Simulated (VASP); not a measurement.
Here is a VASP 6.6.1 calculation.

Contents of INCAR:

```
SYSTEM = CaF2
PREC = Accurate
ENCUT = 600
EDIFF = 1E-6
ISMEAR = 0
SIGMA = 0.05
LREAL = .False.
LASPH = .True.
NELM = 120
ALGO = Normal
ISIF = 2
LWAVE = .False.
LCHARG = .True.
GGA = PS
LELF = .True.
LVHAR = .True.
NBANDS = 19
GGA_COMPAT = .False.
```

Contents of KPOINTS:

```
Automatic mesh
0
Gamma
  8 8 8
  0 0 0
```

POSCAR

```
CaF2
1.0
    0.0000000000      2.7103819535      2.6019666754
    2.7103819535      0.0000000000      2.6019666754
    2.7103819535      2.7103819535      0.0000000000
Ca F
1 2
Direct
    0.0000000000      0.0000000000      0.0000000000
    0.2500000000      0.2500000000      0.2500000000
    0.7500000000      0.7500000000      0.7500000000
```

Potentials or basis: VASP PAW PBE potentials, release 64 (Ca_sv, F).

Run with:

```bash
$ cat potpaw_PBE.64/Ca_sv/POTCAR potpaw_PBE.64/F/POTCAR > POTCAR
$ mpirun -np 1 vasp_std > vasp.out
```

(1) Predict the pressure.

(2) Predict the band gap on the k mesh.

Answers

(1) 4.3 GPa.

(2) 7.25 eV (least direct gap 7.49 eV).

Caveat: the cell differs from its parent crystal (strain -0.0400 x Voigt [0, 0, 1, 0, 0, 0]); the cell stands under pressure; the PAW data sets were made with another functional, which shifts forces and pressure a little.

The PBEsol single point behind this (3 atoms in its input) took 56 s of wall time on one MPI rank of Intel Xeon Platinum 8259CL (Skylake/Cascade Lake). The host was shared with other jobs, which can slow a run.
